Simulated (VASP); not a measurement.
# LiBe16 (a cell with a defect) in VASP: a series of runs, part 2 of 2

VASP 6.6.1.

## Step 3: Single point, r2SCAN

POSCAR reads:

```
LiBe16
1.0
   -2.2900000000     -3.9663960000      0.0000000000
    3.4350000000     -1.9831980000      0.0000000000
    0.0000000000      0.0000000000      7.1768600000
Be Li
16 1
Direct
    0.7414909978      0.5267931252     -0.0066994479
    0.4893216315      0.3916208256      0.2411856996
    0.7172828140      0.4524365776      0.4938233434
    0.4897480747      0.3904457324      0.7462337290
    0.4945626122      0.0361995289     -0.0068463088
    0.2451880615      0.8991946611      0.2393190058
    0.5222514013     -0.1504987747      0.4926878886
    0.2447660006      0.8979199829      0.7469637139
    0.2365657966      0.5411690464     -0.0065279245
   -0.0082315726      0.3542549341      0.2395843029
    0.3043388296      0.2295528151      0.4940689940
   -0.0073758995      0.3541036943      0.7466719429
   -0.0097065502      0.0332276565     -0.0069346483
    0.7565898777      0.8484069345      0.2384519135
   -0.0767734526      0.0476537972      0.4932145813
    0.7557174190      0.8489149606      0.7475202247
    0.1232257992      0.6392093392      0.4924361072
```

INCAR.step1 reads:

```
ALGO = Normal
EDIFF = 1E-4
ENCUT = 520
GGA = PE
ISMEAR = 0
LASPH = True
LCHARG = False
LREAL = Auto
LWAVE = True
NBANDS = 32
NELM = 80
PREC = Accurate
SIGMA = 0.1
```

INCAR.step2 reads:

```
ALGO = Normal
EDIFF = 1E-6
ENCUT = 520
ISIF = 2
ISMEAR = 0
ISTART = 1
LASPH = True
LCHARG = True
LELF = True
LMIXTAU = True
LREAL = Auto
LVHAR = True
LWAVE = False
METAGGA = R2SCAN
NBANDS = 32
NELM = 80
PREC = Accurate
SIGMA = 0.1
```

KPOINTS reads:

```
k-points
0
Gamma
  5 5 3
```

Potentials or basis: VASP PAW PBE potentials, release 64 (Be, Li_sv).

Run with:

```console
> cat potpaw_PBE.64/Be/POTCAR potpaw_PBE.64/Li_sv/POTCAR > POTCAR
> cp INCAR.step1 INCAR
> mpirun -np 1 vasp_std > vasp.out
> cp INCAR.step2 INCAR
> mpirun -np 1 vasp_std > vasp.out
```

OUTCAR:

```text
EDIFF = 1E-6
   ENCUT = 520
   ISIF = 2
   ISMEAR = 0
   ISTART = 1
   LASPH = True
   LREAL = Auto
   METAGGA = R2SCAN
   NELM = 80
   PREC = Accurate

 ion  position               nearest neighbor table
   1  0.741  0.527  0.993-  14 2.17  16 2.18   4 2.18   2 2.19  10 2.22  12 2.22   5 2.25  13 2.27
                             9 2.27  13 2.31   9 2.31   5 2.32
   2  0.489  0.392  0.241-  11 2.10   3 2.11  14 2.19   1 2.19   9 2.20   6 2.25   5 2.27  10 2.28
                             6 2.30  10 2.31
   3  0.717  0.452  0.494-   7 1.81  15 1.86  17 2.00  11 2.09   4 2.10   2 2.11  12 2.24  10 2.25
[... 25 lines left out ...]
  16  0.756  0.849  0.748-   7 2.12  15 2.13   1 2.18   4 2.19  13 2.19  12 2.24   8 2.25   5 2.26
                            12 2.28   8 2.35
  17  0.123  0.639  0.492-  11 1.82  15 1.86   3 2.00   7 2.01   6 2.16   8 2.17  10 2.22  12 2.23
                            11 2.48

  LATTYP: Found a simple orthorhombic cell.
 ALAT       =     3.9663962620
 B/A-ratio  =     1.1547004875
 C/A-ratio  =     1.8094157835

  Lattice vectors:

 A1 = (  -3.4350000000,   1.9831980000,   0.0000000000)
 A2 = (  -2.2900000000,  -3.9663960000,   0.0000000000)
 A3 = (   0.0000000000,   0.0000000000,   7.1768600000)

Analysis of symmetry for initial positions (statically):
=====================================================================
 Subroutine PRICEL returns:
 Original cell was already a primitive cell.

 Routine SETGRP: Setting up the symmetry group for a
 simple orthorhombic supercell.

 Subroutine GETGRP returns: Found  1 space group operations
 (whereof  1 operations were pure point group operations)
 out of a pool of  8 trial point group operations.

The static configuration has the point symmetry C_1 .

Analysis of symmetry for dynamics (positions and initial velocities):
=====================================================================
 Subroutine PRICEL returns:
 Original cell was already a primitive cell.

 Routine SETGRP: Setting up the symmetry group for a
 simple orthorhombic supercell.

 Subroutine GETGRP returns: Found  1 space group operations
 (whereof  1 operations were pure point group operations)
 out of a pool of  8 trial point group operations.

The dynamic configuration has the point symmetry C_1 .

 Subroutine INISYM returns: Found  1 space group operations
 (whereof  1 operations are pure point group operations),
 and found     1 'primitive' translations

----------------------------------------------------------------------------------------

                                     Primitive cell

  volume of cell :     130.3755

  direct lattice vectors                    reciprocal lattice vectors
    -2.290000000 -3.966396000  0.000000000    -0.109170306 -0.189088533  0.000000000
     3.435000000 -1.983198000  0.000000000     0.218340611 -0.126059022  0.000000000
     0.000000000  0.000000000  7.176860000     0.000000000  0.000000000  0.139336702

  length of vectors
     4.579999697  3.966396262  7.176860000     0.218340626  0.252118027  0.139336702

  position of ions in fractional coordinates (direct lattice)
     0.741490998  0.526793125  0.993300552
     0.489321631  0.391620826  0.241185700
     0.717282814  0.452436578  0.493823343
     0.489748075  0.390445732  0.746233729
     0.494562612  0.036199529  0.993153691
     0.245188062  0.899194661  0.239319006
[... 84 lines left out ...]
 [... further k-points ...]
   k-points           NKPTS =     38   k-points in BZ     NKDIM =     38   number of bands    NBANDS=     32
   number of dos      NEDOS =    301   number of ions     NIONS =     17
   total plane-waves  NPLWV =  58320
   dimension x,y,z NGX =    36 NGY =   30 NGZ =   54
   dimension x,y,z NGXF=    72 NGYF=   60 NGZF=  108
   ions per type =              16   1
   NGX,Y,Z   is equivalent  to a cutoff of  13.07, 12.57, 12.51 a.u.
   NGXF,Y,Z  is equivalent  to a cutoff of  26.13, 25.15, 25.02 a.u.
 SYSTEM =  unknown system
   PREC   = accura    normal or accurate (medium, high low for compatibility)
   ISTART =      1    job   : 0-new  1-cont  2-samecut
   ICHARG =      0    charge: 1-file 2-atom 10-const
   ISPIN  =      1    spin polarized calculation?
   LNONCOLLINEAR =      F non collinear calculations
   LSORBIT =      F    spin-orbit coupling
   LASPH  =      T    aspherical Exc in radial PAW
   ENCUT  =  520.0 eV  38.22 Ry    6.18 a.u.   8.52  7.37 13.34*2*pi/ulx,y,z
   NELM   =     80;   NELMIN=  2; NELMDL=  0     # of ELM steps
   EDIFF  = 0.1E-05   stopping-criterion for ELM
   LREAL  =      T    real-space projection
   EDIFFG = 0.1E-04   stopping-criterion for IOM
   NSW    =      0    number of steps for IOM
   IBRION =     -1    ionic relax: 0-MD 1-quasi-New 2-CG
   NFREE  =      0    steps in history (QN), initial steepest desc. (CG)
   ISIF   =      2    stress and relaxation
   ISYM   =      2    0-nonsym 1-usesym 2-fastsym
   POTIM  = 0.5000    time-step for ionic-motion
   TEBEG  =    0.0;   TEEND  =   0.0 temperature during run
   PSTRESS=    0.0 pullay stress
   NELECT =      35.0000    total number of electrons
   NUPDOWN=      -1.0000    fix difference up-down
   EMIN   =  10.00;   EMAX   =-10.00  energy-range for DOS
   EFERMI =   0.00;   METHOD = LEGACY
   ISMEAR =     0;   SIGMA  =   0.10  broadening in eV -4-tet -1-fermi 0-gaus
   EFERMI_NEDOS =   21; number of points for ismear=-14 and -15
   IALGO  =     38    algorithm
   IMIX   =      4    mixing-type and parameters
     AMIX     =   0.40;   BMIX     =  1.00
     AMIX_MAG =   1.60;   BMIX_MAG =  1.00
  volume/ion in A,a.u.               =       7.67        51.75
  Fermi-wavevector in a.u.,A,eV,Ry     =   1.056085  1.995711 15.174786  1.115315
  Thomas-Fermi vector in A             =   2.191307
   LORBIT       =      0    0 simple, 1 ext, 2 COOP (PROOUT), +10 PAW based schemes
   METAGGA = R2SCAN    functional components
   LHFCALC =     F    Hartree Fock is set to
   AEXX    =    0.0000 exact exchange contribution
   IVDW    =     0    specifies the selected vdW correction
   LEPSILON=     F    determine dielectric tensor
   LRPA    =     F    only Hartree local field effects (RPA)
 non-spin polarized calculation
 Gauss-broadening in eV      SIGMA  =   0.10
  energy-cutoff  :      520.00
  volume of cell :      130.38
 maximum number of plane-waves:      3529
 NGX is ok and might be reduce to    36

 number of electron      35.0000003 magnetization

 Free energy of the ion-electron system (eV)
  ---------------------------------------------------
  ext. energy  EPLUGINS =         0.00000000
  ---------------------------------------------------
  free energy    TOTEN  =       -66.94295860 eV

  energy without entropy =      -66.93065315  energy(sigma->0) =      -66.93680587

 E-fermi :   7.2781     XC(G=0): -11.3189

 val. band max:        7.2754047248   @ k =  -0.4000   0.2000   0.0000
 cond. band min:       7.3268075453   @ k =   0.0000   0.4000   0.3333
 fundamental gap:      0.0514028205
 Fermi energy:         7.2781163864

 k-point     1 :       0.0000    0.0000    0.0000
  band No.  band energies     occupation
      1     -40.6982      2.00000
      2      -4.8209      2.00000
      3      -2.7280      2.00000
      4      -2.4738      2.00000
      5       0.6612      2.00000
      6       0.7384      2.00000
[... 757 lines left out ...]
     28      12.5101      0.00000
     29      12.9784      0.00000

 [... further k-points ...]

 [bands above 29 left out]

------------------------ aborting loop because EDIFF is reached ----------------------------------------

  FORCE on cell =-STRESS in cart. coord.  units (eV):
  Direction    XX          YY          ZZ          XY          YZ          ZX
  --------------------------------------------------------------------------------------
  -------------------------------------------------------------------------------------
  Total       16.9033724      9.2879231      1.8515028      0.3713206      0.0262910     -0.0176001
  in kB      207.7245942    114.1387647     22.7530144      4.5631383      0.3230888     -0.2162872
  external PRESSURE =     114.8721244 kB  Pullay stress =       0.0000000 kB

 VOLUME and BASIS-vectors are now :
 -----------------------------------------------------------------------------
  energy-cutoff  :      520.00
  volume of cell :      130.38
      direct lattice vectors                 reciprocal lattice vectors
    -2.290000000 -3.966396000  0.000000000    -0.109170306 -0.189088533  0.000000000
     3.435000000 -1.983198000  0.000000000     0.218340611 -0.126059022  0.000000000
     0.000000000  0.000000000  7.176860000     0.000000000  0.000000000  0.139336702

 POSITION                                       TOTAL-FORCE (eV/Angst)
 -----------------------------------------------------------------------------------
      0.11152     -3.98578      7.12878         0.017166      0.008035     -0.008897
      0.22467     -2.71750      1.73096         0.007982      0.004317     -0.006847
     -0.08846     -3.74230      3.54410         0.002747      0.047405     -0.010528
      0.21966     -2.71687      5.35562         0.022077      0.006807      0.007975
     -1.00820     -2.03342      7.12773        -0.016241      0.015446      0.005711
      2.52725     -2.75579      1.71756        -0.000145     -0.030028     -0.012458
[... 9 lines left out ...]
      1.18543     -4.68104      5.36485        -0.025360      0.003474      0.003815
      1.91350     -1.75644      3.53415        -0.013363     -0.002481      0.072806
 -----------------------------------------------------------------------------------
    total drift:                                0.000050     -0.012976      0.059932

  FREE ENERGIE OF THE ION-ELECTRON SYSTEM (eV)
  ---------------------------------------------------
  free  energy   TOTEN  =       -66.9429585956 eV

  energy  without entropy=      -66.9306531532  energy(sigma->0) =      -66.93680587
```

Run time: 16 min. Hardware: 1 thread of AMD EPYC 7R13 (Zen 3), shared host; peak memory 0.26 GiB.

Results:

- Free energy: -66.9430 eV
- Largest force: 0.074 eV/Å
- Band gap on the k mesh: zero (an odd number of electrons rules out a gap without spin polarisation)

Forces in eV/Å, atoms in the order of the input:
```
Be   0.017  0.008 -0.009
Be   0.008  0.004 -0.007
Be   0.003  0.047 -0.011
Be   0.022  0.007  0.008
Be  -0.016  0.015  0.006
Be   0.000 -0.030 -0.012
Be  -0.016 -0.028 -0.008
Be  -0.005 -0.040  0.003
Be  -0.003  0.015 -0.009
Be  -0.005  0.006 -0.019
Be  -0.056 -0.005 -0.015
Be   0.019  0.005  0.014
Be   0.018 -0.007 -0.001
Be  -0.009  0.005 -0.005
Be   0.063 -0.004 -0.011
Be  -0.025  0.003  0.004
Li  -0.013 -0.002  0.073
```

Caveat: the cutoff is under 1.25 times the usual one of these potentials, so pressure, stress and relaxed cells hold a basis-set (Pulay) error; the PAW data sets were made with another functional, which shifts forces and pressure a little.

The gap in the log of VASP goes by the Fermi energy; the results here count the filled bands.